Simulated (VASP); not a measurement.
# SrB7P7 (a cell with a defect) in VASP: single point with PBEsol

Aim: the single point of SrB7P7 (a cell with a defect) with PBEsol.

All numbers are computed with VASP 6.6.1; they aren't measurements. Logs are shortened: lines on timing, memory, paths and dates and some standing lists are left out, and cuts for length are marked.

**1. The cell of the first run**

The cell holds a defect, 15 atoms: a = 9.040 Å, b = 4.520 Å, c = 4.520 Å, α = 90.00°, β = 90.00°, γ = 90.00°.

**2. Single point, PBEsol, collinear spin**

INCAR

```
PREC = Accurate ; ENCUT = 420
EDIFF = 1E-6 ; ISMEAR = -1
SIGMA = 0.05 ; LREAL = F
LASPH = T ; NELM = 200
ALGO = Normal ; ISIF = 2
LWAVE = F ; LCHARG = F
ISPIN = 2 ; MAGMOM = 0 0.429 0 0.429 0 0.429 0 0 0.429 0 0.429 0 0 0.429 0.429
LORBIT = 11 ; GGA = PS
NBANDS = 50 ; NELECT = 65.0
GGA_COMPAT = F
```

KPOINTS

```
Automatic mesh
0
Gamma
  1 1 1
  0.5 0.5 0.5
```

POSCAR

```
SrB7P7
1.0
    9.0403780000      0.0000000000      0.0000000000
    0.0000000000      4.5201890000      0.0000000000
    0.0000000000      0.0000000000      4.5201890000
B P Sr
7 7 1
Direct
    0.0163480000      0.0262040000      0.0021950000
    0.4900370000      0.0008770000      0.9917750000
    0.2469590000      0.5011280000      0.9949950000
    0.7369710000      0.5079750000      0.9957930000
    0.2439930000      0.0021320000      0.4998750000
    0.7461720000      0.9853830000      0.4680330000
    0.0001440000      0.5167230000      0.4860580000
    0.1318010000      0.2465140000      0.2425290000
    0.3752110000      0.7628210000      0.2456180000
    0.8930780000      0.7321870000      0.2350430000
    0.3904350000      0.2538110000      0.7242230000
    0.8769830000      0.2728660000      0.7361230000
    0.1319730000      0.7514270000      0.7445170000
    0.6239020000      0.7338240000      0.7279770000
    0.4905110000      0.5142370000      0.4744960000
```

Potentials or basis: VASP PAW PBE potentials, release 64 (B, P, Sr_sv).

Started as:

```bash
$ cat potpaw_PBE.64/B/POTCAR potpaw_PBE.64/P/POTCAR potpaw_PBE.64/Sr_sv/POTCAR > POTCAR
$ mpirun -np 1 vasp_std > vasp.out
```

OUTCAR:

```text
PREC = Accurate
   ENCUT = 420
   EDIFF = 1E-6
   ISMEAR = -1
   LREAL = F
   LASPH = T
   NELM = 200
   ISIF = 2
   ISPIN = 2
   LORBIT = 11
   GGA = PS
   NELECT = 65.0

 ion  position               nearest neighbor table
   1  0.016  0.026  0.002-   8 1.81  13 2.00  10 2.03  12 2.07
   2  0.490  0.001  0.992-   9 1.88  11 1.89  14 2.08  15 3.10  15 3.19  15 3.21  15 3.29
   3  0.247  0.501  0.995-  13 1.91   8 1.91   9 2.01  11 2.10  15 3.09  15 3.22
   4  0.737  0.508  0.996-  14 1.88  12 2.03  10 2.05  15 3.11  15 3.24
   5  0.244  0.002  0.500-  13 1.88   8 1.90   9 1.97  11 2.02  15 3.14  15 3.22
   6  0.746  0.985  0.468-  14 1.97  10 2.05  12 2.13  15 3.14  15 3.33
   7  0.000  0.517  0.486-  10 1.78  12 1.93  13 1.98   8 2.03
   8  0.132  0.247  0.243-   1 1.81   5 1.90   3 1.91   7 2.03  15 3.62
   9  0.375  0.763  0.246-  15 1.85   2 1.88   5 1.97   3 2.01  15 3.70  15 3.81
  10  0.893  0.732  0.235-   7 1.78   1 2.03   6 2.05   4 2.05  15 3.92
  11  0.390  0.254  0.724-  15 1.87   2 1.89   5 2.02   3 2.10  15 3.64  15 3.70
  12  0.877  0.273  0.736-   7 1.93   4 2.03   1 2.07   6 2.13  15 3.85
  13  0.132  0.751  0.745-   5 1.88   3 1.91   7 1.98   1 2.00  15 3.63
  14  0.624  0.734  0.728-   4 1.88  15 1.94   6 1.97   2 2.08  15 3.72  15 3.90
  15  0.491  0.514  0.474-   9 1.85  11 1.87  14 1.94   3 3.09   2 3.10   4 3.11   5 3.14   6 3.14
                             2 3.19   2 3.21   5 3.22   3 3.22   4 3.24   2 3.29   6 3.33   8 3.62

 -----------------------------------------------------------------------------
|                                                                             |
|           W    W    AA    RRRRR   N    N  II  N    N   GGGG   !!!           |
|           W    W   A  A   R    R  NN   N  II  NN   N  G    G  !!!           |
|           W    W  A    A  R    R  N N  N  II  N N  N  G       !!!           |
|           W WW W  AAAAAA  RRRRR   N  N N  II  N  N N  G  GGG   !            |
|           WW  WW  A    A  R   R   N   NN  II  N   NN  G    G                |
|           W    W  A    A  R    R  N    N  II  N    N   GGGG   !!!           |
|                                                                             |
|     The distance between some ions is very small. Please check the          |
|     nearest-neighbor list in the OUTCAR file.                               |
|     I HOPE YOU KNOW WHAT YOU ARE DOING!                                     |
|                                                                             |
 -----------------------------------------------------------------------------

  LATTYP: Found a simple tetragonal cell.
 ALAT       =     4.5201890000
 C/A-ratio  =     2.0000000000

  Lattice vectors:

 A1 = (   0.0000000000,   4.5201890000,   0.0000000000)
 A2 = (   0.0000000000,   0.0000000000,   4.5201890000)
 A3 = (   9.0403780000,   0.0000000000,   0.0000000000)

Analysis of symmetry for initial positions (statically):
=====================================================================
 Subroutine PRICEL returns:
 Original cell was already a primitive cell.

 Routine SETGRP: Setting up the symmetry group for a
 simple tetragonal supercell.

 Subroutine GETGRP returns: Found  1 space group operations
 (whereof  1 operations were pure point group operations)
 out of a pool of 16 trial point group operations.

The static configuration has the point symmetry C_1 .

Analysis of symmetry for dynamics (positions and initial velocities):
=====================================================================
 Subroutine PRICEL returns:
 Original cell was already a primitive cell.

 Routine SETGRP: Setting up the symmetry group for a
 simple tetragonal supercell.

 Subroutine GETGRP returns: Found  1 space group operations
 (whereof  1 operations were pure point group operations)
 out of a pool of 16 trial point group operations.

The dynamic configuration has the point symmetry C_1 .

Analysis of structural, dynamic, and magnetic symmetry:
=====================================================================
 Subroutine PRICEL returns:
 Original cell was already a primitive cell.

 Routine SETGRP: Setting up the symmetry group for a
 simple tetragonal supercell.

 Subroutine GETGRP returns: Found  1 space group operations
 (whereof  1 operations were pure point group operations)
 out of a pool of 16 trial point group operations.

The overall configuration has the point symmetry C_1 .

 Subroutine INISYM returns: Found  1 space group operations
 (whereof  1 operations are pure point group operations),
 and found     1 'primitive' translations

----------------------------------------------------------------------------------------

                                     Primitive cell

  volume of cell :     184.7140

  direct lattice vectors                    reciprocal lattice vectors
     9.040378000  0.000000000  0.000000000     0.110614844  0.000000000  0.000000000
[... 81 lines left out ...]
   ICHARG =      2    charge: 1-file 2-atom 10-const
   ISPIN  =      2    spin polarized calculation?
   LNONCOLLINEAR =      F non collinear calculations
   LSORBIT =      F    spin-orbit coupling
   LASPH  =      T    aspherical Exc in radial PAW
   ENCUT  =  420.0 eV  30.87 Ry    5.56 a.u.  15.11  7.55  7.55*2*pi/ulx,y,z
   NELM   =    200;   NELMIN=  2; NELMDL= -5     # of ELM steps
   EDIFF  = 0.1E-05   stopping-criterion for ELM
   LREAL  =      F    real-space projection
   EDIFFG = 0.1E-04   stopping-criterion for IOM
   NSW    =      0    number of steps for IOM
   IBRION =     -1    ionic relax: 0-MD 1-quasi-New 2-CG
   NFREE  =      0    steps in history (QN), initial steepest desc. (CG)
   ISIF   =      2    stress and relaxation
   ISYM   =      2    0-nonsym 1-usesym 2-fastsym
   POTIM  = 0.5000    time-step for ionic-motion
   TEBEG  =    0.0;   TEEND  =   0.0 temperature during run
   PSTRESS=    0.0 pullay stress
   NELECT =      65.0000    total number of electrons
   NUPDOWN=      -1.0000    fix difference up-down
   EMIN   =  10.00;   EMAX   =-10.00  energy-range for DOS
   EFERMI =   0.00;   METHOD = LEGACY
   ISMEAR =    -1;   SIGMA  =   0.05  broadening in eV -4-tet -1-fermi 0-gaus
   EFERMI_NEDOS =   21; number of points for ismear=-14 and -15
   IALGO  =     38    algorithm
   IMIX   =      4    mixing-type and parameters
     AMIX     =   0.40;   BMIX     =  1.00
     AMIX_MAG =   1.60;   BMIX_MAG =  1.00
  volume/ion in A,a.u.               =      12.31        83.10
  Fermi-wavevector in a.u.,A,eV,Ry     =   1.155791  2.184129 18.175385  1.335853
  Thomas-Fermi vector in A             =   2.292417
   LORBIT       =     11    0 simple, 1 ext, 2 COOP (PROOUT), +10 PAW based schemes
   GGA     = PS    functional components
   LHFCALC =     F    Hartree Fock is set to
   AEXX    =    0.0000 exact exchange contribution
   IVDW    =     0    specifies the selected vdW correction
   LEPSILON=     F    determine dielectric tensor
   LRPA    =     F    only Hartree local field effects (RPA)
 spin polarized calculation
  energy-cutoff  :      420.00
  volume of cell :      184.71
 maximum number of plane-waves:      3576
 NGX is ok and might be reduce to    60

 number of electron      65.0000006 magnetization       0.9925858

 Free energy of the ion-electron system (eV)
  ---------------------------------------------------
  ext. energy  EPLUGINS =         0.00000000
  ---------------------------------------------------
  free energy    TOTEN  =       -74.55599324 eV

  energy without entropy =      -74.55067108  energy(sigma->0) =      -74.55333216

 E-fermi :   7.6211     XC(G=0): -10.9007

 val. band max:        7.3836734239   @ k =   0.5000   0.5000   0.5000
 cond. band min:       7.8881305172   @ k =   0.5000   0.5000   0.5000
 fundamental gap:      0.5044570932
 Fermi energy:         7.6210781403

 spin component 1

 k-point     1 :       0.5000    0.5000    0.5000
  band No.  band energies     occupation
      1     -28.7027      1.00000
      2     -13.5087      1.00000
      3     -12.8540      1.00000
      4     -10.8116      1.00000
      5      -6.0253      1.00000
      6      -5.7686      1.00000
[... 36 lines left out ...]
     43      11.4046      0.00000
     44      11.5444      0.00000
 Fermi energy:         7.6210781403

 spin component 2

 k-point     1 :       0.5000    0.5000    0.5000
  band No.  band energies     occupation
      1     -28.4691      1.00000
      2     -13.1378      1.00000
      3     -12.6112      1.00000
      4     -10.6072      1.00000
      5      -5.9923      1.00000
      6      -5.7448      1.00000
[... 36 lines left out ...]
     43      11.4263      0.00000
     44      11.6025      0.00000
 [bands above 44 left out]

------------------------ aborting loop because EDIFF is reached ----------------------------------------

  FORCE on cell =-STRESS in cart. coord.  units (eV):
  Direction    XX          YY          ZZ          XY          YZ          ZX
  --------------------------------------------------------------------------------------
  -------------------------------------------------------------------------------------
  Total       32.7449783     29.9621603     31.9758295     10.2872662    -15.0269108     20.4341009
  in kB      284.0243084    259.8866237    277.3528443     89.2299774   -130.3408395    177.2418756
  external PRESSURE =     273.7545922 kB  Pullay stress =       0.0000000 kB

 VOLUME and BASIS-vectors are now :
 -----------------------------------------------------------------------------
  energy-cutoff  :      420.00
  volume of cell :      184.71
      direct lattice vectors                 reciprocal lattice vectors
     9.040378000  0.000000000  0.000000000     0.110614844  0.000000000  0.000000000
     0.000000000  4.520189000  0.000000000     0.000000000  0.221229688  0.000000000
     0.000000000  0.000000000  4.520189000     0.000000000  0.000000000  0.221229688

 POSITION                                       TOTAL-FORCE (eV/Angst)
 -----------------------------------------------------------------------------------
      0.14779      0.11845      0.00992        -1.973617     -2.379138     -1.858838
      4.43012      0.00396      4.48301         1.223717     -1.959065     -2.154063
      2.23260      2.26519      4.49757         1.320170      0.083192     -0.510766
      6.66250      2.29614      4.50117         3.285007     -1.299365      0.163971
      2.20579      0.00964      2.25953         1.389652     -0.006880     -0.337743
      6.74568      4.45412      2.11560         2.253656      0.895597      0.446607
      0.00130      2.33569      2.19707         1.786496     -1.884454      1.415464
      1.19153      1.11429      1.09628        -0.308332      1.362584      0.922928
      3.39205      3.44810      1.11024        -8.478067     11.346545    -12.064283
      8.07376      3.30962      1.06244        -3.260446      3.869558     -1.606668
      3.52968      1.14727      3.27362        -7.533425    -11.886814     13.176298
      7.92826      1.23341      3.32742        -1.200388     -1.815138      0.811398
      1.19309      3.39659      3.36536        -1.780306      1.128404      0.942324
      5.64031      3.31702      3.29059         9.641940     10.090820     11.585470
      4.43440      2.32445      2.14481         3.633942     -7.545845    -10.932099
 -----------------------------------------------------------------------------------
    total drift:                                0.000150      0.000467      0.000512

  FREE ENERGIE OF THE ION-ELECTRON SYSTEM (eV)
  ---------------------------------------------------
  free  energy   TOTEN  =       -74.5559932363 eV

  energy  without entropy=      -74.5506710801  energy(sigma->0) =      -74.55333216

 total charge

# of ion       s       p       d       tot
------------------------------------------
    1        0.626   1.314   0.000   1.940
    2        0.735   1.052   0.000   1.786
    3        0.641   1.242   0.000   1.883
    4        0.690   1.037   0.000   1.728
    5        0.659   1.288   0.000   1.947
    6        0.676   0.954   0.000   1.630
    7        0.636   1.378   0.000   2.014
    8        0.963   1.657   0.000   2.620
    9        1.070   1.676   0.000   2.746
   10        0.960   1.610   0.000   2.570
   11        1.088   1.646   0.000   2.734
   12        0.964   1.528   0.000   2.492
   13        0.954   1.629   0.000   2.582
   14        1.062   1.595   0.000   2.658
   15        2.203   5.977   1.907  10.086
--------------------------------------------------
tot         13.927  25.583   1.907  41.417

 magnetization (x)

# of ion       s       p       d       tot
------------------------------------------
    1       -0.000   0.000   0.000   0.000
    2        0.005  -0.002   0.000   0.003
    3        0.015   0.022   0.000   0.038
    4        0.004   0.045   0.000   0.049
    5        0.008   0.018   0.000   0.026
    6        0.002   0.014   0.000   0.016
    7       -0.001   0.000   0.000  -0.000
    8        0.000   0.007   0.000   0.007
    9        0.028   0.134   0.000   0.162
   10        0.001   0.002   0.000   0.003
   11        0.014   0.085   0.000   0.099
   12       -0.000   0.008   0.000   0.008
   13        0.000   0.007   0.000   0.007
   14       -0.000   0.012   0.000   0.012
   15        0.004   0.074   0.340   0.417
--------------------------------------------------
tot          0.080   0.427   0.340   0.846
```

Run time: 34 s. Hardware: 1 thread of Intel Xeon (Emerald Rapids), shared host; peak memory 0.25 GiB.

What came out:

```
Free energy                                           : -74.5560 eV
Largest force                                         : 19.279 eV/Å
Net moment                                            : 0.99 μB per cell
Site moments                                          : B +0.00, +0.04, +0.05, +0.03, +0.02, -0.00 (each value once); P +0.01, +0.16, +0.00, +0.10 (each value once); Sr +0.42 μB
Valence electrons inside the program's atomic spheres : B 1.94, 1.79, 1.88, 1.73, 1.95, 1.63, 2.01; P 2.62, 2.75, 2.57, 2.73, 2.49, 2.58, 2.66; Sr 10.09
```

Forces in eV/Å, atoms in the order of the input:
```
B    -1.974  -2.379  -1.859
B     1.224  -1.959  -2.154
B     1.320   0.083  -0.511
B     3.285  -1.299   0.164
B     1.390  -0.007  -0.338
B     2.254   0.896   0.447
B     1.786  -1.884   1.415
P    -0.308   1.363   0.923
P    -8.478  11.347 -12.064
P    -3.260   3.870  -1.607
P    -7.533 -11.887  13.176
P    -1.200  -1.815   0.811
P    -1.780   1.128   0.942
P     9.642  10.091  11.585
Sr    3.634  -7.546 -10.932
```

Caveat: the k points lie up to 1.39 Å⁻¹ apart, too coarse for converged energies, forces and pressures; the cell carries a net charge on a neutralising background, which shifts energy and pressure; the cell is charged against a uniform background, so pressure and absolute levels hang on convention; the PAW data sets were made with another functional, which shifts forces and pressure a little.
